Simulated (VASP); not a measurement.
# MoWS4 (an interface model) in VASP: single point with HSE06

Aim: the single point of MoWS4 (an interface model) with HSE06.

All numbers are computed with VASP 6.6.1; they aren't measurements. Logs are shortened: lines on timing, memory, paths and dates and some standing lists are left out, and cuts for length are marked.

## (1) The cell of the first run

The cell holds layers of an interface, 6 atoms: a = 3.120 Å, b = 3.120 Å, c = 24.460 Å, α = 90.00°, β = 90.00°, γ = 120.00°.

## (2) Single point, HSE06

POSCAR

```
MoWS4
1.0
    3.1203657488      0.0000000000      0.0000000000
   -1.5601828744      2.7023160076      0.0000000000
    0.0000000000      0.0000000000     24.4600000000
S Mo W
4 1 1
Direct
    0.6666666667      0.3333333333      0.3155143479
    0.6666666667      0.3333333333      0.4430773698
    0.0000000000      0.0000000000      0.5560557898
    0.0000000000      0.0000000000      0.6845284707
    0.3333333333      0.6666666667      0.3794159056
    0.3333333333      0.6666666667      0.6201816239
```

INCAR.step1

```
SYSTEM = MoWS4
ALGO = Normal
DIPOL = 0.5 0.5 0.500
EDIFF = 1E-5
ENCUT = 400
GGA = PE
GGA_COMPAT = .False.
IDIPOL = 3
ISIF = 2
ISMEAR = 0
LASPH = .True.
LCHARG = .False.
LDIPOL = .True.
LREAL = .False.
LWAVE = .True.
NBANDS = 35
NELM = 120
NELMDL = -8
PREC = Accurate
SIGMA = 0.04
```

INCAR.step2

```
SYSTEM = MoWS4
ALGO = Normal
DIPOL = 0.5 0.5 0.500
EDIFF = 1E-6
ENCUT = 400
GGA = PE
GGA_COMPAT = .False.
HFSCREEN = 0.2079
IDIPOL = 3
ISIF = 2
ISMEAR = 0
ISTART = 1
LASPH = .True.
LCHARG = .False.
LDIPOL = .True.
LHFCALC = .True.
LREAL = .False.
LWAVE = .False.
NBANDS = 35
NELM = 120
PREC = Accurate
PRECFOCK = Normal
SIGMA = 0.04
```

KPOINTS

```
k-points
0
Gamma
  6 6 1
  0 0 0
```

Potentials or basis: VASP PAW PBE potentials, release 64 (S, Mo_sv, W_sv).

Launch:

```console
$ cat potpaw_PBE.64/S/POTCAR potpaw_PBE.64/Mo_sv/POTCAR potpaw_PBE.64/W_sv/POTCAR > POTCAR
$ cp INCAR.step1 INCAR
$ mpirun -np 1 vasp_std > vasp.out
$ cp INCAR.step2 INCAR
$ mpirun -np 1 vasp_std > vasp.out
```

OUTCAR:

```text
SYSTEM = MoWS4
   EDIFF = 1E-6
   ENCUT = 400
   GGA = PE
   HFSCREEN = 0.2079
   ISIF = 2
   ISMEAR = 0
   ISTART = 1
   LASPH = .True.
   LHFCALC = .True.
   LREAL = .False.
   NELM = 120
   PREC = Accurate
   PRECFOCK = Normal

 ion  position               nearest neighbor table
   1  0.667  0.333  0.316-   5 2.39   5 2.39   5 2.39
   2  0.667  0.333  0.443-   5 2.38   5 2.38   5 2.38
   3  0.000  0.000  0.556-   6 2.39   6 2.39   6 2.39
   4  0.000  0.000  0.685-   6 2.39   6 2.39   6 2.39
   5  0.333  0.667  0.379-   2 2.38   2 2.38   2 2.38   1 2.39   1 2.39   1 2.39
   6  0.333  0.667  0.620-   3 2.39   3 2.39   3 2.39   4 2.39   4 2.39   4 2.39

  LATTYP: Found a hexagonal cell.
 ALAT       =     3.1203657488
 C/A-ratio  =     7.8388246664

  Lattice vectors:

 A1 = (   3.1203657488,   0.0000000000,   0.0000000000)
 A2 = (  -1.5601828744,   2.7023160076,   0.0000000000)
 A3 = (   0.0000000000,   0.0000000000,  24.4600000000)

Analysis of symmetry for initial positions (statically):
=====================================================================
 Subroutine PRICEL returns:
 Original cell was already a primitive cell.

 Routine SETGRP: Setting up the symmetry group for a
 hexagonal supercell.

 Subroutine GETGRP returns: Found  6 space group operations
 (whereof  6 operations were pure point group operations)
 out of a pool of 24 trial point group operations.

The static configuration has the point symmetry C_3v.

Analysis of symmetry for dynamics (positions and initial velocities):
=====================================================================
 Subroutine PRICEL returns:
 Original cell was already a primitive cell.

 Routine SETGRP: Setting up the symmetry group for a
 hexagonal supercell.

 Subroutine GETGRP returns: Found  6 space group operations
 (whereof  6 operations were pure point group operations)
 out of a pool of 24 trial point group operations.

The dynamic configuration has the point symmetry C_3v.

 Subroutine INISYM returns: Found  6 space group operations
 (whereof  6 operations are pure point group operations),
 and found     1 'primitive' translations

----------------------------------------------------------------------------------------

                                     Primitive cell

  volume of cell :     206.2520

  direct lattice vectors                    reciprocal lattice vectors
     3.120365749  0.000000000  0.000000000     0.320475252  0.185026473  0.000000000
    -1.560182874  2.702316008  0.000000000     0.000000000  0.370052946  0.000000000
     0.000000000  0.000000000 24.460000000     0.000000000  0.000000000  0.040883074

  length of vectors
     3.120365749  3.120365749 24.460000000     0.370052946  0.370052946  0.040883074

  position of ions in fractional coordinates (direct lattice)
     0.666666667  0.333333333  0.315514348
     0.666666667  0.333333333  0.443077370
     0.000000000  0.000000000  0.556055790
     0.000000000  0.000000000  0.684528471
     0.333333333  0.666666667  0.379415906
     0.333333333  0.666666667  0.620181624

  ion indices of the primitive-cell ions
   primitive index   ion index
                 1           1
                 2           2
                 3           3
                 4           4
                 5           5
                 6           6

----------------------------------------------------------------------------------------

 KPOINTS: k-points

Automatic generation of k-mesh.
 Grid dimensions read from file:
 generate k-points for:    6    6    1

 Generating k-lattice:

  Cartesian coordinates                     Fractional coordinates (reciprocal lattice)
     0.053412542  0.030837746  0.000000000     0.166666667  0.000000000  0.000000000
     0.000000000  0.061675491  0.000000000     0.000000000  0.166666667  0.000000000
     0.000000000  0.000000000  0.040883074     0.000000000  0.000000000  1.000000000

  Length of vectors
     0.061675491  0.061675491  0.040883074

  Shift w.r.t. Gamma in fractional coordinates (k-lattice)
     0.000000000  0.000000000  0.000000000

 Subroutine IBZKPT returns following result:
 ===========================================

 Found      7 irreducible k-points:

 Following reciprocal coordinates:
            Coordinates               Weight
  0.000000  0.000000  0.000000      1.000000
  0.166667  0.000000  0.000000      6.000000
  0.333333  0.000000  0.000000      6.000000
  0.500000  0.000000  0.000000      3.000000
  0.166667  0.166667  0.000000      6.000000
  0.333333  0.166667  0.000000     12.000000
  0.333333  0.333333  0.000000      2.000000
   k-points           NKPTS =      7   k-points in BZ     NKDIM =     36   number of bands    NBANDS=     35
   number of dos      NEDOS =    301   number of ions     NIONS =      6
   total plane-waves  NPLWV =  64000
   dimension x,y,z NGX =    20 NGY =   20 NGZ =  160
   dimension x,y,z NGXF=    40 NGYF=   40 NGZF=  320
   ions per type =               4   1   1
   NGX,Y,Z   is equivalent  to a cutoff of  10.66, 10.66, 10.87 a.u.
   NGXF,Y,Z  is equivalent  to a cutoff of  21.31, 21.31, 21.75 a.u.
 SYSTEM =  MoWS4
   PREC   = accura    normal or accurate (medium, high low for compatibility)
   ISTART =      1    job   : 0-new  1-cont  2-samecut
   ICHARG =      0    charge: 1-file 2-atom 10-const
   ISPIN  =      1    spin polarized calculation?
   LNONCOLLINEAR =      F non collinear calculations
   LSORBIT =      F    spin-orbit coupling
   LASPH  =      T    aspherical Exc in radial PAW
   ENCUT  =  400.0 eV  29.40 Ry    5.42 a.u.   5.09  5.09 39.89*2*pi/ulx,y,z
   NELM   =    120;   NELMIN=  2; NELMDL=  0     # of ELM steps
   EDIFF  = 0.1E-05   stopping-criterion for ELM
   LREAL  =      F    real-space projection
   EDIFFG = 0.1E-04   stopping-criterion for IOM
   NSW    =      0    number of steps for IOM
   IBRION =     -1    ionic relax: 0-MD 1-quasi-New 2-CG
   NFREE  =      0    steps in history (QN), initial steepest desc. (CG)
   ISIF   =      2    stress and relaxation
   ISYM   =      3    0-nonsym 1-usesym 2-fastsym
   POTIM  = 0.5000    time-step for ionic-motion
   TEBEG  =    0.0;   TEEND  =   0.0 temperature during run
   PSTRESS=    0.0 pullay stress
   NELECT =      52.0000    total number of electrons
   NUPDOWN=      -1.0000    fix difference up-down
   EMIN   =  10.00;   EMAX   =-10.00  energy-range for DOS
   EFERMI =   0.00;   METHOD = LEGACY
   ISMEAR =     0;   SIGMA  =   0.04  broadening in eV -4-tet -1-fermi 0-gaus
   EFERMI_NEDOS =   21; number of points for ismear=-14 and -15
   IALGO  =     38    algorithm
   IMIX   =      1    mixing-type and parameters
     AMIX     =   0.40;   BMIX     =  1.00
     AMIX_MAG =   1.60;   BMIX_MAG =  1.00
  volume/ion in A,a.u.               =      34.38       231.98
  Fermi-wavevector in a.u.,A,eV,Ry     =   1.034213  1.954379 14.552739  1.069596
  Thomas-Fermi vector in A             =   2.168497
   LORBIT       =      0    0 simple, 1 ext, 2 COOP (PROOUT), +10 PAW based schemes
   GGA     = PE    functional components
   LHFCALC =     T    Hartree Fock is set to
   PRECFOCK=normal    Normal, Fast or Accurate (Low or Medium for compatibility)
   ENCUT4O =  -1.0   cutoff for four orbital integrals eV
   NKREDX  =     1    reduce k-point grid by
   NKREDY  =     1    reduce k-point grid by
   NKREDZ  =     1    reduce k-point grid by
   AEXX    =    0.2500 exact exchange contribution
   HFSCREEN=    0.2079 screening length (either q_TF or 0.3 A-1)
   HFSCREENC=   0.2079 screening length for correlation (either q_TF or 0.3 A-1)
   ENCUTFOCK=  -1.0 apply spherical cutoff to Coloumb kernel
   IVDW    =     0    specifies the selected vdW correction
   LEPSILON=     F    determine dielectric tensor
   LRPA    =     F    only Hartree local field effects (RPA)
 non-spin polarized calculation
 Gauss-broadening in eV      SIGMA  =   0.04
  energy-cutoff  :      400.00
  volume of cell :      206.25
 maximum number of plane-waves:      3771
  NGX = 16; NGY = 16; NGZ =126

 number of electron      52.0000001 magnetization

 dipolmoment           0.000000      0.000000     -0.002151 electrons x Angstroem

 Free energy of the ion-electron system (eV)
  ---------------------------------------------------
  ext. energy  EPLUGINS =         0.00000000
  ---------------------------------------------------
  free energy    TOTEN  =       -54.13830269 eV

  energy without entropy =      -54.13830269  energy(sigma->0) =      -54.13830269

 E-fermi :   1.4056     XC(G=0):  -4.8642

 val. band max:        0.9646605491   @ k =   0.0000   0.0000   0.0000
 cond. band min:       2.6269188629   @ k =   0.3333   0.3333   0.0000
 fundamental gap:      1.6622583138
 Fermi energy:         1.4055633553

 k-point     1 :       0.0000    0.0000    0.0000
  band No.  band energies     occupation
      1     -77.4558      2.00000
      2     -64.5519      2.00000
      3     -40.3000      2.00000
      4     -40.0289      2.00000
      5     -40.0289      2.00000
      6     -37.3345      2.00000
[... 27 lines left out ...]
     34       4.3731      0.00000
     35       6.2299      0.00000

 k-point     2 :       0.1667    0.0000    0.0000
  band No.  band energies     occupation
      1     -77.4486      2.00000
      2     -64.5375      2.00000
      3     -40.2767      2.00000
      4     -40.1577      2.00000
      5     -40.0585      2.00000
      6     -37.3069      2.00000
[... 27 lines left out ...]
     34       5.0866      0.00000
     35       6.8400      0.00000
[... 150 lines left out ...]
     34       6.4593      0.00000
     35       7.6747      0.00000

 k-point     7 :       0.3333    0.3333    0.0000
  band No.  band energies     occupation
      1     -77.4238      2.00000
      2     -64.4868      2.00000
      3     -40.3927      2.00000
      4     -40.3633      2.00000
      5     -40.1942      2.00000
      6     -37.4064      2.00000
[... 27 lines left out ...]
     34       7.3991      0.00000
     35       7.5728      0.00000

------------------------ aborting loop because EDIFF is reached ----------------------------------------

 vacuum level on the upper side and lower side of the slab       (xc-potential included)        -0.023         0.022

  FORCE on cell =-STRESS in cart. coord.  units (eV):
  Direction    XX          YY          ZZ          XY          YZ          ZX
  --------------------------------------------------------------------------------------
  -------------------------------------------------------------------------------------
  Total        2.3357658      2.3357658      0.5839323      0.0000000      0.0000000     -0.0000000
  in kB       18.1443655     18.1443655      4.5360204      0.0000000      0.0000000     -0.0000000
  external PRESSURE =      13.6082505 kB  Pullay stress =       0.0000000 kB

 VOLUME and BASIS-vectors are now :
 -----------------------------------------------------------------------------
  energy-cutoff  :      400.00
  volume of cell :      206.25
      direct lattice vectors                 reciprocal lattice vectors
     3.120365749  0.000000000  0.000000000     0.320475252  0.185026473  0.000000000
    -1.560182874  2.702316008  0.000000000     0.000000000  0.370052946  0.000000000
     0.000000000  0.000000000 24.460000000     0.000000000  0.000000000  0.040883074

 POSITION                                       TOTAL-FORCE (eV/Angst)
 -----------------------------------------------------------------------------------
      1.56018      0.90077      7.71748        -0.000000      0.000000      0.117130
      1.56018      0.90077     10.83767         0.000000     -0.000000     -0.384691
      0.00000      0.00000     13.60112        -0.000000     -0.000000      0.366515
      0.00000      0.00000     16.74357        -0.000000      0.000000     -0.099142
     -0.00000      1.80154      9.28051         0.000000      0.000000     -0.116947
     -0.00000      1.80154     15.16964        -0.000000     -0.000000      0.117135
 -----------------------------------------------------------------------------------
    total drift:                                0.000002     -0.000001      0.000601

  FREE ENERGIE OF THE ION-ELECTRON SYSTEM (eV)
  ---------------------------------------------------
  free  energy   TOTEN  =       -54.1383026942 eV

  energy  without entropy=      -54.1383026942  energy(sigma->0) =      -54.13830269

 vacuum level on the upper side and lower side of the slab         6.492         6.538
```

Run time: 89 min. Hardware: 1 thread of Intel Xeon 8259CL, shared host; peak memory 0.42 GiB.

Results:

| Property | Result |
| --- | --- |
| Free energy | -54.1383 eV |
| Largest force | 0.385 eV/Å |
| Band gap on the k mesh | 1.66 eV (least direct gap 2.14 eV) |

Forces on the atoms (eV/Å):
```
S    0.000  0.000  0.117
S    0.000  0.000 -0.385
S    0.000  0.000  0.367
S    0.000  0.000 -0.099
Mo   0.000  0.000 -0.117
W    0.000  0.000  0.117
```

Levels at points of the mesh, in eV from the valence-band top:
```tsv
k point	band 23	band 24	band 25	band 26	band 27	band 28	band 29	band 30
(0.00, 0.00, 0.00)	-2.25	-2.25	-1.09	0.00	2.91	2.91	3.15	3.15
(0.50, 0.00, 0.00)	-1.97	-1.77	-1.76	-1.44	2.42	2.96	3.35	3.61
```

Caveat: the PAW data sets were made with another functional, which shifts forces and pressure a little; spin-orbit coupling is left out, which moves the levels of the heavy elements.
